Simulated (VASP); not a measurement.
# NiO (P4_2/mmc) in VASP: further runs

NiO is run at these levels: PBE; tasks: relaxation of shape and atoms at fixed volume.

All numbers are computed with VASP 6.6.1; they aren't measurements. Logs are shortened: lines on timing, memory, paths and dates and some standing lists are left out, and cuts for length are marked.

**1. The cell of the first run**

The structure is tetragonal, space group P4_2/mmc (No. 131). Conventional cell: a = 2.681 Å, b = 2.681 Å, c = 4.914 Å, α = 90.00°, β = 90.00°, γ = 90.00°. Within 2.4 Å of Ni (site symmetry mmm) lie 4 O at 1.82 Å. O (site symmetry -4m2) has 4 Ni at 1.82 Å and 2 O at 2.46 Å within 2.5 Å.

**2. Relaxation of shape and atoms at fixed volume, PBE (8.83 Å³/atom)**

File INCAR:

```
  ALGO = Normal
  EDIFF = 1E-6
  EDIFFG = -0.01
  ENCUT = 600
  GGA = PE
  IBRION = 2
  ISIF = 4
  ISMEAR = 0
  LASPH = T
  LCHARG = F
  LREAL = F
  LWAVE = F
  NELM = 60
  NSW = 50
  PREC = Accurate
  SIGMA = 0.1
```

File KPOINTS:

```
k-points
0
Gamma
  16 16 10
```

File POSCAR:

```
NiO
1.0
    2.6807352471      0.0000000000      0.0000000000
    0.0000000000      2.6807352471      0.0000000000
    0.0000000000      0.0000000000      4.9139639294
Ni O
2 2
Direct
    0.0000000000      0.5000000000      0.5000000000
    0.5000000000      0.0000000000      0.0000000000
    0.0000000000      0.0000000000      0.2500000000
    0.0000000000      0.0000000000      0.7500000000
```

Potentials or basis: VASP PAW PBE potentials, release 64 (Ni, O).

Command:

```sh
cat potpaw_PBE.64/Ni/POTCAR potpaw_PBE.64/O/POTCAR > POTCAR
mpirun -np 1 vasp_std > vasp.out
```

OUTCAR:

```text
EDIFF = 1E-6
   EDIFFG = -0.01
   ENCUT = 600
   GGA = PE
   IBRION = 2
   ISIF = 4
   ISMEAR = 0
   LASPH = T
   LREAL = F
   NELM = 60
   NSW = 50
   PREC = Accurate

 ion  position               nearest neighbor table
   1  0.000  0.500  0.500-   3 1.82   4 1.82   3 1.82   4 1.82
   2  0.500  0.000  0.000-   3 1.82   4 1.82   3 1.82   4 1.82
   3  0.000  0.000  0.250-   1 1.82   2 1.82   1 1.82   2 1.82
   4  0.000  0.000  0.750-   1 1.82   2 1.82   1 1.82   2 1.82

  LATTYP: Found a simple tetragonal cell.
 ALAT       =     2.6807352471
 C/A-ratio  =     1.8330657362

  Lattice vectors:

 A1 = (   2.6807352471,   0.0000000000,   0.0000000000)
 A2 = (   0.0000000000,   2.6807352471,   0.0000000000)
 A3 = (   0.0000000000,   0.0000000000,   4.9139639294)

Analysis of symmetry for initial positions (statically):
=====================================================================
 Subroutine PRICEL returns:
 Original cell was already a primitive cell.

 Routine SETGRP: Setting up the symmetry group for a
 simple tetragonal supercell.

 Subroutine GETGRP returns: Found 16 space group operations
 (whereof  8 operations were pure point group operations)
 out of a pool of 16 trial point group operations.

The static configuration has the point symmetry D_2h.
 The point group associated with its full space group is D_4h.

Analysis of symmetry for dynamics (positions and initial velocities):
=====================================================================
 Subroutine PRICEL returns:
 Original cell was already a primitive cell.

 Routine SETGRP: Setting up the symmetry group for a
 simple tetragonal supercell.

 Subroutine GETGRP returns: Found 16 space group operations
 (whereof  8 operations were pure point group operations)
 out of a pool of 16 trial point group operations.

The dynamic configuration has the point symmetry D_2h.
 The point group associated with its full space group is D_4h.

 Subroutine INISYM returns: Found 16 space group operations
 (whereof  8 operations are pure point group operations),
 and found     1 'primitive' translations

----------------------------------------------------------------------------------------

                                     Primitive cell

  volume of cell :      35.3134

  direct lattice vectors                    reciprocal lattice vectors
     2.680735247  0.000000000  0.000000000     0.373031989  0.000000000  0.000000000
     0.000000000  2.680735247  0.000000000     0.000000000  0.373031989  0.000000000
     0.000000000  0.000000000  4.913963929     0.000000000  0.000000000  0.203501697

  length of vectors
     2.680735247  2.680735247  4.913963929     0.373031989  0.373031989  0.203501697

  position of ions in fractional coordinates (direct lattice)
     0.000000000  0.500000000  0.500000000
     0.500000000  0.000000000  0.000000000
     0.000000000  0.000000000  0.250000000
     0.000000000  0.000000000  0.750000000

  ion indices of the primitive-cell ions
   primitive index   ion index
                 1           1
                 2           2
                 3           3
                 4           4

----------------------------------------------------------------------------------------

 KPOINTS: k-points

Automatic generation of k-mesh.
 Grid dimensions read from file:
 generate k-points for:   16   16   10

 Generating k-lattice:

  Cartesian coordinates                     Fractional coordinates (reciprocal lattice)
     0.023314499  0.000000000  0.000000000     0.062500000  0.000000000  0.000000000
     0.000000000  0.023314499  0.000000000     0.000000000  0.062500000  0.000000000
     0.000000000  0.000000000  0.020350170     0.000000000  0.000000000  0.100000000

  Length of vectors
     0.023314499  0.023314499  0.020350170

  Shift w.r.t. Gamma in fractional coordinates (k-lattice)
     0.000000000  0.000000000  0.000000000

 Subroutine IBZKPT returns following result:
 ===========================================

 Found    270 irreducible k-points:

 Following reciprocal coordinates:
            Coordinates               Weight
  0.000000  0.000000  0.000000      1.000000
  0.062500  0.000000  0.000000      4.000000
  0.125000  0.000000  0.000000      4.000000
  0.187500  0.000000  0.000000      4.000000
  0.250000  0.000000  0.000000      4.000000
  0.312500  0.000000  0.000000      4.000000
[... 16 lines left out ...]
  0.437500  0.125000  0.000000      8.000000
  0.500000  0.125000  0.000000      4.000000
 [... further k-points ...]
   k-points           NKPTS =    270   k-points in BZ     NKDIM =    270   number of bands    NBANDS=     20
   number of dos      NEDOS =    301   number of ions     NIONS =      4
   total plane-waves  NPLWV =  23040
   dimension x,y,z NGX =    24 NGY =   24 NGZ =   40
   dimension x,y,z NGXF=    48 NGYF=   48 NGZF=   80
   ions per type =               2   2
   NGX,Y,Z   is equivalent  to a cutoff of  14.88, 14.88, 13.53 a.u.
   NGXF,Y,Z  is equivalent  to a cutoff of  29.77, 29.77, 27.07 a.u.
 SYSTEM =  unknown system
   PREC   = accura    normal or accurate (medium, high low for compatibility)
   ISTART =      0    job   : 0-new  1-cont  2-samecut
   ICHARG =      2    charge: 1-file 2-atom 10-const
   ISPIN  =      1    spin polarized calculation?
   LNONCOLLINEAR =      F non collinear calculations
   LSORBIT =      F    spin-orbit coupling
   LASPH  =      T    aspherical Exc in radial PAW
   ENCUT  =  600.0 eV  44.10 Ry    6.64 a.u.   5.35  5.35  9.81*2*pi/ulx,y,z
   NELM   =     60;   NELMIN=  2; NELMDL= -5     # of ELM steps
   EDIFF  = 0.1E-05   stopping-criterion for ELM
   LREAL  =      F    real-space projection
   EDIFFG = -.1E-01   stopping-criterion for IOM
   NSW    =     50    number of steps for IOM
   IBRION =      2    ionic relax: 0-MD 1-quasi-New 2-CG
   NFREE  =      1    steps in history (QN), initial steepest desc. (CG)
   ISIF   =      4    stress and relaxation
   ISYM   =      2    0-nonsym 1-usesym 2-fastsym
   POTIM  = 0.5000    time-step for ionic-motion
   TEBEG  =    0.0;   TEEND  =   0.0 temperature during run
   PSTRESS=    0.0 pullay stress
   NELECT =      32.0000    total number of electrons
   NUPDOWN=      -1.0000    fix difference up-down
   EMIN   =  10.00;   EMAX   =-10.00  energy-range for DOS
   EFERMI =   0.00;   METHOD = LEGACY
   ISMEAR =     0;   SIGMA  =   0.10  broadening in eV -4-tet -1-fermi 0-gaus
   EFERMI_NEDOS =   21; number of points for ismear=-14 and -15
   IALGO  =     38    algorithm
   IMIX   =      4    mixing-type and parameters
     AMIX     =   0.40;   BMIX     =  1.00
     AMIX_MAG =   1.60;   BMIX_MAG =  1.00
  volume/ion in A,a.u.               =       8.83        59.58
  Fermi-wavevector in a.u.,A,eV,Ry     =   1.584206  2.993715 34.146643  2.509707
  Thomas-Fermi vector in A             =   2.683859
   LORBIT       =      0    0 simple, 1 ext, 2 COOP (PROOUT), +10 PAW based schemes
   GGA     = PE    functional components
   LHFCALC =     F    Hartree Fock is set to
   AEXX    =    0.0000 exact exchange contribution
   IVDW    =     0    specifies the selected vdW correction
   LEPSILON=     F    determine dielectric tensor
   LRPA    =     F    only Hartree local field effects (RPA)
 conjugate gradient relaxation of ions
 non-spin polarized calculation
 Gauss-broadening in eV      SIGMA  =   0.10
  energy-cutoff  :      600.00
  volume of cell :       35.31
 maximum number of plane-waves:      1200
 NGX is ok and might be reduce to    24
   NGX = 11   NGY = 11   NGZ = 19

--------------------------------------- Ionic step        1  -------------------------------------------

 number of electron      31.9999982 magnetization

 Free energy of the ion-electron system (eV)
  ---------------------------------------------------
  ext. energy  EPLUGINS =         0.00000000
  ---------------------------------------------------
  free energy    TOTEN  =       -23.84861296 eV

  energy without entropy =      -23.84222617  energy(sigma->0) =      -23.84541956

------------------------ aborting loop because EDIFF is reached ----------------------------------------

  FORCE on cell =-STRESS in cart. coord.  units (eV):
  Direction    XX          YY          ZZ          XY          YZ          ZX
  --------------------------------------------------------------------------------------
  -------------------------------------------------------------------------------------
  Total        6.5897721      6.5897721      7.5234574      0.0000000      0.0000000      0.0000000
  in kB      298.9793290    298.9793290    341.3408241      0.0000000      0.0000000      0.0000000
  external PRESSURE =     313.0998274 kB  Pullay stress =       0.0000000 kB
[... 61 lines left out ...]
  energy  without entropy=      -23.8468143261  energy(sigma->0) =      -23.85018290

--------------------------------------- Ionic step        3  -------------------------------------------

 number of electron      31.9999974 magnetization

 Free energy of the ion-electron system (eV)
  ---------------------------------------------------
  ext. energy  EPLUGINS =         0.00000000
  ---------------------------------------------------
  free energy    TOTEN  =       -23.85455697 eV

  energy without entropy =      -23.84755840  energy(sigma->0) =      -23.85105768

 E-fermi :   8.4715     XC(G=0): -12.6899

 val. band max:        8.4693736108   @ k =   0.5000   0.2500   0.0000
 cond. band min:       8.4730199575   @ k =   0.5000   0.4375   0.3000
 fundamental gap:      0.0036463468
 Fermi energy:         8.4715498663

 k-point     1 :       0.0000    0.0000    0.0000
  band No.  band energies     occupation
      1     -13.4602      2.00000
      2     -11.7875      2.00000
      3      -1.7299      2.00000
      4       1.8254      2.00000
      5       1.8254      2.00000
      6       4.1607      2.00000
[... 12 lines left out ...]
     19      11.7588      0.00000
[... 513 lines left out ...]
      4      -0.0914      2.00000
      5       1.2461      2.00000
      6       1.8382      2.00000
[... 12 lines left out ...]
     19      12.5993      0.00000
     20      15.7947      0.00000

 [... further k-points ...]

------------------------ aborting loop because EDIFF is reached ----------------------------------------

  FORCE on cell =-STRESS in cart. coord.  units (eV):
  Direction    XX          YY          ZZ          XY          YZ          ZX
  --------------------------------------------------------------------------------------
  -------------------------------------------------------------------------------------
  Total        6.5893948      6.5893948      6.6001949      0.0000000      0.0000000      0.0000000
  in kB      298.9622101    298.9622101    299.4522162      0.0000000      0.0000000      0.0000000
  external PRESSURE =     299.1255455 kB  Pullay stress =       0.0000000 kB
[... 19 lines left out ...]
  FREE ENERGIE OF THE ION-ELECTRON SYSTEM (eV)
  ---------------------------------------------------
  free  energy   TOTEN  =       -23.8545569665 eV

  energy  without entropy=      -23.8475584000  energy(sigma->0) =      -23.85105768

 reached required accuracy - stopping structural energy minimisation
```

It took 2.6 min on 1 thread of Intel Xeon 6975P-C (Granite Rapids), shared host; peak memory 0.32 GiB.

What came out:

```yaml
Free_energy: -23.8546 eV
Energy_gained_by_relaxing: 1.5 meV/atom
Ionic_steps: 3
Pressure_after_relaxing: 29.9 GPa
Band_gap_on_the_k_mesh: zero (bands 16 and 17 overlap by 0.41 eV)
```

Step by step:
| step | energy change (eV) | largest force (eV/Å) | pressure (GPa) | volume (Å³) |
| --- | --- | --- | --- | --- |
| 1 | 0.0000 | 0.0000 | 31.31 | 35.31 |
| 2 | -0.0049 | 0.0000 | 30.50 | 35.31 |
| 3 | -0.0059 | 0.0000 | 29.91 | 35.31 |

Final structure:
```cif
data_structure
_symmetry_space_group_name_H-M 'P 1'
_symmetry_Int_Tables_number 1
_cell_length_a 2.6639
_cell_length_b 2.6639
_cell_length_c 4.9763
_cell_angle_alpha 90.000
_cell_angle_beta 90.000
_cell_angle_gamma 90.000
_cell_volume 35.31
loop_
_atom_site_label
_atom_site_type_symbol
_atom_site_fract_x
_atom_site_fract_y
_atom_site_fract_z
_atom_site_occupancy
Ni1 Ni 0.00000 0.50000 0.50000 1
Ni2 Ni 0.50000 0.00000 0.00000 1
O1 O 0.00000 0.00000 0.25000 1
O2 O 0.00000 0.00000 0.75000 1
```

Caveat: the run has no spin polarisation; semilocal functionals often make such compounds metallic where correlation or magnetic order opens a gap, which also shifts bond lengths.

(Continued in part 2 of 2.)
